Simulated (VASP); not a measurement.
# Ag in VASP: single point with PBE

Aim: the single point of Ag with PBE.

All numbers are computed with VASP 6.6.1; they aren't measurements. Logs are shortened: lines on timing, memory, paths and dates and some standing lists are left out, and cuts for length are marked.

**1. The cell of the first run**

The cell holds a sublattice, 1 atom: a = 7.410 Å, b = 7.410 Å, c = 7.410 Å, α = 60.00°, β = 60.00°, γ = 60.00°.

**2. Single point, PBE**

INCAR reads:

```
SYSTEM = Ag
PREC = Accurate
ENCUT = 400
EDIFF = 1E-6
ISMEAR = 0
SIGMA = 0.1
LREAL = .False.
LASPH = .True.
NELM = 120
ALGO = Normal
ISIF = 2
LWAVE = .False.
LCHARG = .False.
GGA = PE
NBANDS = 12
GGA_COMPAT = .False.
```

KPOINTS reads:

```
regular mesh
0
Gamma
  4 4 4
  0 0 0
```

POSCAR reads:

```
Ag
1.0
    0.0000000000      5.2400070000      5.2400070000
    5.2400070000      0.0000000000      5.2400070000
    5.2400070000      5.2400070000      0.0000000000
Ag
1
Direct
    0.5000000000      0.5000000000      0.5000000000
```

Potentials or basis: VASP PAW PBE potentials, release 64 (Ag).

The run is started by

```console
> cat potpaw_PBE.64/Ag/POTCAR > POTCAR
> mpirun -np 1 vasp_std > vasp.out
```

OUTCAR:

```text
SYSTEM = Ag
   PREC = Accurate
   ENCUT = 400
   EDIFF = 1E-6
   ISMEAR = 0
   LREAL = .False.
   LASPH = .True.
   NELM = 120
   ISIF = 2
   GGA = PE

 ion  position               nearest neighbor table
   1  0.500  0.500  0.500-

  LATTYP: Found a face centered cubic cell.
 ALAT       =    10.4800140000

  Lattice vectors:

 A1 = (   0.0000000000,   5.2400070000,   5.2400070000)
 A2 = (   5.2400070000,   0.0000000000,   5.2400070000)
 A3 = (   5.2400070000,   5.2400070000,   0.0000000000)

Analysis of symmetry for initial positions (statically):
=====================================================================
 Subroutine PRICEL returns:
 Original cell was already a primitive cell.

 Routine SETGRP: Setting up the symmetry group for a
 face centered cubic supercell.

 Subroutine GETGRP returns: Found 48 space group operations
 (whereof 48 operations were pure point group operations)
 out of a pool of 48 trial point group operations.

The static configuration has the point symmetry O_h .

Analysis of symmetry for dynamics (positions and initial velocities):
=====================================================================
 Subroutine PRICEL returns:
 Original cell was already a primitive cell.

 Routine SETGRP: Setting up the symmetry group for a
 face centered cubic supercell.

 Subroutine GETGRP returns: Found 48 space group operations
 (whereof 48 operations were pure point group operations)
 out of a pool of 48 trial point group operations.

The dynamic configuration has the point symmetry O_h .

 Subroutine INISYM returns: Found 48 space group operations
 (whereof 48 operations are pure point group operations),
 and found     1 'primitive' translations

----------------------------------------------------------------------------------------

                                     Primitive cell

  volume of cell :     287.7568

  direct lattice vectors                    reciprocal lattice vectors
     0.000000000  5.240007000  5.240007000    -0.095419720  0.095419720  0.095419720
     5.240007000  0.000000000  5.240007000     0.095419720 -0.095419720  0.095419720
     5.240007000  5.240007000  0.000000000     0.095419720  0.095419720 -0.095419720

  length of vectors
     7.410488966  7.410488966  7.410488966     0.165271803  0.165271803  0.165271803

  position of ions in fractional coordinates (direct lattice)
     0.500000000  0.500000000  0.500000000

  ion indices of the primitive-cell ions
   primitive index   ion index
                 1           1

----------------------------------------------------------------------------------------

 KPOINTS: regular mesh

Automatic generation of k-mesh.
 Grid dimensions read from file:
 generate k-points for:    4    4    4

 Generating k-lattice:

  Cartesian coordinates                     Fractional coordinates (reciprocal lattice)
    -0.023854930  0.023854930  0.023854930     0.250000000  0.000000000  0.000000000
     0.023854930 -0.023854930  0.023854930     0.000000000  0.250000000  0.000000000
     0.023854930  0.023854930 -0.023854930     0.000000000  0.000000000  0.250000000

  Length of vectors
     0.041317951  0.041317951  0.041317951

  Shift w.r.t. Gamma in fractional coordinates (k-lattice)
     0.000000000  0.000000000  0.000000000

 Subroutine IBZKPT returns following result:
 ===========================================

 Found      8 irreducible k-points:

 Following reciprocal coordinates:
            Coordinates               Weight
  0.000000  0.000000  0.000000      1.000000
  0.250000  0.000000  0.000000      8.000000
  0.500000  0.000000  0.000000      4.000000
  0.250000  0.250000  0.000000      6.000000
  0.500000  0.250000  0.000000     24.000000
 -0.250000  0.250000  0.000000     12.000000
  0.500000  0.500000  0.000000      3.000000
 -0.250000  0.500000  0.250000      6.000000
   k-points           NKPTS =      8   k-points in BZ     NKDIM =      8   number of bands    NBANDS=     12
   number of dos      NEDOS =    301   number of ions     NIONS =      1
   total plane-waves  NPLWV = 110592
   dimension x,y,z NGX =    48 NGY =   48 NGZ =   48
   dimension x,y,z NGXF=    96 NGYF=   96 NGZF=   96
   ions per type =               1
   NGX,Y,Z   is equivalent  to a cutoff of  10.77, 10.77, 10.77 a.u.
   NGXF,Y,Z  is equivalent  to a cutoff of  21.54, 21.54, 21.54 a.u.
 SYSTEM =  Ag
   PREC   = accura    normal or accurate (medium, high low for compatibility)
   ISTART =      0    job   : 0-new  1-cont  2-samecut
   ICHARG =      2    charge: 1-file 2-atom 10-const
   ISPIN  =      1    spin polarized calculation?
   LNONCOLLINEAR =      F non collinear calculations
   LSORBIT =      F    spin-orbit coupling
   LASPH  =      T    aspherical Exc in radial PAW
   ENCUT  =  400.0 eV  29.40 Ry    5.42 a.u.  12.08 12.08 12.08*2*pi/ulx,y,z
   NELM   =    120;   NELMIN=  2; NELMDL= -5     # of ELM steps
   EDIFF  = 0.1E-05   stopping-criterion for ELM
   LREAL  =      F    real-space projection
   EDIFFG = 0.1E-04   stopping-criterion for IOM
   NSW    =      0    number of steps for IOM
   IBRION =     -1    ionic relax: 0-MD 1-quasi-New 2-CG
   NFREE  =      0    steps in history (QN), initial steepest desc. (CG)
   ISIF   =      2    stress and relaxation
   ISYM   =      2    0-nonsym 1-usesym 2-fastsym
   POTIM  = 0.5000    time-step for ionic-motion
   TEBEG  =    0.0;   TEEND  =   0.0 temperature during run
   PSTRESS=    0.0 pullay stress
   NELECT =      11.0000    total number of electrons
   NUPDOWN=      -1.0000    fix difference up-down
   EMIN   =  10.00;   EMAX   =-10.00  energy-range for DOS
   EFERMI =   0.00;   METHOD = LEGACY
   ISMEAR =     0;   SIGMA  =   0.10  broadening in eV -4-tet -1-fermi 0-gaus
   EFERMI_NEDOS =   21; number of points for ismear=-14 and -15
   IALGO  =     38    algorithm
   IMIX   =      4    mixing-type and parameters
     AMIX     =   0.40;   BMIX     =  1.00
     AMIX_MAG =   1.60;   BMIX_MAG =  1.00
  volume/ion in A,a.u.               =     287.76      1941.88
  Fermi-wavevector in a.u.,A,eV,Ry     =   0.551481  1.042148  4.137957  0.304131
  Thomas-Fermi vector in A             =   1.583504
   LORBIT       =      0    0 simple, 1 ext, 2 COOP (PROOUT), +10 PAW based schemes
   GGA     = PE    functional components
   LHFCALC =     F    Hartree Fock is set to
   AEXX    =    0.0000 exact exchange contribution
   IVDW    =     0    specifies the selected vdW correction
   LEPSILON=     F    determine dielectric tensor
   LRPA    =     F    only Hartree local field effects (RPA)
 non-spin polarized calculation
 Gauss-broadening in eV      SIGMA  =   0.10
  energy-cutoff  :      400.00
  volume of cell :      287.76
 maximum number of plane-waves:      5238
   NGX = 25   NGY = 25   NGZ = 25

 number of electron      10.9999992 magnetization

 Free energy of the ion-electron system (eV)
  ---------------------------------------------------
  ext. energy  EPLUGINS =         0.00000000
  ---------------------------------------------------
  free energy    TOTEN  =        -0.07941430 eV

  energy without entropy =       -0.03063604  energy(sigma->0) =       -0.05502517

 E-fermi :  -3.6233     XC(G=0):  -2.4821

 val. band max:       -3.6258387456   @ k =  -0.2500   0.2500   0.0000
 cond. band min:      -3.6230687503   @ k =   0.5000   0.0000   0.0000
 fundamental gap:      0.0027699953
 Fermi energy:        -3.6233082821

 k-point     1 :       0.0000    0.0000    0.0000
  band No.  band energies     occupation
      1      -6.6707      2.00000
      2      -6.6707      2.00000
      3      -6.6707      2.00000
      4      -6.6700      2.00000
      5      -6.6700      2.00000
      6      -3.7662      1.95673
      7       0.7388      0.00000
      8       0.7388      0.00000
      9       0.7388      0.00000
     10       0.7619      0.00000
     11       3.0058      0.00000
     12       3.0058      0.00000

 k-point     2 :       0.2500    0.0000    0.0000
  band No.  band energies     occupation
      1      -6.6705      2.00000
      2      -6.6704      2.00000
      3      -6.6704      2.00000
      4      -6.6698      2.00000
      5      -6.6698      2.00000
      6      -3.6984      1.71146
      7      -0.1743      0.00000
      8       0.6586      0.00000
      9       0.6586      0.00000
     10       1.4873      0.00000
     11       2.7524      0.00000
     12       3.0306      0.00000

 k-point     3 :       0.5000    0.0000    0.0000
  band No.  band energies     occupation
      1      -6.6706      2.00000
      2      -6.6706      2.00000
      3      -6.6704      2.00000
      4      -6.6692      2.00000
      5      -6.6692      2.00000
      6      -3.6231      0.99730
      7      -0.5765      0.00000
      8       0.5908      0.00000
      9       0.5908      0.00000
     10       1.4848      0.00000
     11       2.7917      0.00000
     12       2.7918      0.00000

 k-point     4 :       0.2500    0.2500    0.0000
  band No.  band energies     occupation
      1      -6.6709      2.00000
      2      -6.6703      2.00000
      3      -6.6698      2.00000
      4      -6.6698      2.00000
      5      -6.6696      2.00000
      6      -3.6763      1.54610
      7      -0.1448      0.00000
      8       0.4707      0.00000
      9       0.4707      0.00000
     10       1.7561      0.00000
     11       2.1936      0.00000
     12       2.7522      0.00000

 k-point     5 :       0.5000    0.2500    0.0000
  band No.  band energies     occupation
      1      -6.6708      2.00000
      2      -6.6703      2.00000
      3      -6.6699      2.00000
      4      -6.6695      2.00000
      5      -6.6692      2.00000
      6      -3.6013      0.75574
      7      -0.3978      0.00000
      8       0.1090      0.00000
      9       0.4098      0.00000
     10       1.7605      0.00000
     11       2.4731      0.00000
     12       2.8601      0.00000

 k-point     6 :      -0.2500    0.2500    0.0000
  band No.  band energies     occupation
      1      -6.6706      2.00000
      2      -6.6702      2.00000
      3      -6.6700      2.00000
      4      -6.6698      2.00000
      5      -6.6694      2.00000
      6      -3.6258      1.02855
      7      -0.3420      0.00000
      8       0.0851      0.00000
      9       0.5788      0.00000
     10       2.0374      0.00000
     11       2.4289      0.00000
     12       2.7839      0.00000

 k-point     7 :       0.5000    0.5000    0.0000
  band No.  band energies     occupation
      1      -6.6713      2.00000
      2      -6.6707      2.00000
      3      -6.6693      2.00000
      4      -6.6690      2.00000
      5      -6.6690      2.00000
      6      -3.5779      0.52098
      7      -0.4397      0.00000
      8       0.2680      0.00000
      9       0.2680      0.00000
     10       1.3268      0.00000
     11       1.8641      0.00000
     12       3.8543      0.00000

 k-point     8 :      -0.2500    0.5000    0.2500
  band No.  band energies     occupation
      1      -6.6703      2.00000
      2      -6.6701      2.00000
      3      -6.6701      2.00000
      4      -6.6696      2.00000
      5      -6.6690      2.00000
      6      -3.5764      0.50708
      7      -0.1683      0.00000
      8      -0.1683      0.00000
      9       0.1034      0.00000
     10       2.0937      0.00000
     11       2.7435      0.00000
     12       2.8290      0.00000

------------------------ aborting loop because EDIFF is reached ----------------------------------------

  FORCE on cell =-STRESS in cart. coord.  units (eV):
  Direction    XX          YY          ZZ          XY          YZ          ZX
  --------------------------------------------------------------------------------------
  -------------------------------------------------------------------------------------
  Total       -0.1144201     -0.1144201     -0.1144201     -0.0000000     -0.0000000     -0.0000000
  in kB       -0.6370703     -0.6370703     -0.6370703     -0.0000000     -0.0000000     -0.0000000
  external PRESSURE =      -0.6370703 kB  Pullay stress =       0.0000000 kB

 VOLUME and BASIS-vectors are now :
 -----------------------------------------------------------------------------
  energy-cutoff  :      400.00
  volume of cell :      287.76
      direct lattice vectors                 reciprocal lattice vectors
     0.000000000  5.240007000  5.240007000    -0.095419720  0.095419720  0.095419720
     5.240007000  0.000000000  5.240007000     0.095419720 -0.095419720  0.095419720
     5.240007000  5.240007000  0.000000000     0.095419720  0.095419720 -0.095419720

 POSITION                                       TOTAL-FORCE (eV/Angst)
 -----------------------------------------------------------------------------------
      5.24001      5.24001      5.24001        -0.000000     -0.000000      0.000000
 -----------------------------------------------------------------------------------
    total drift:                               -0.000000     -0.000000     -0.000000

  FREE ENERGIE OF THE ION-ELECTRON SYSTEM (eV)
  ---------------------------------------------------
  free  energy   TOTEN  =        -0.0794143034 eV

  energy  without entropy=       -0.0306360381  energy(sigma->0) =       -0.05502517
```

Wall time 14 s (1 thread of Intel Xeon Platinum 8375C at 2.90GHz (Ice Lake), shared host); peak memory 0.29 GiB.

Results:

```yaml
Free_energy: -0.0794 eV
Pressure: -0.1 GPa
Band_gap_on_the_k_mesh: zero (an odd number of electrons rules out a gap without spin polarisation)
```
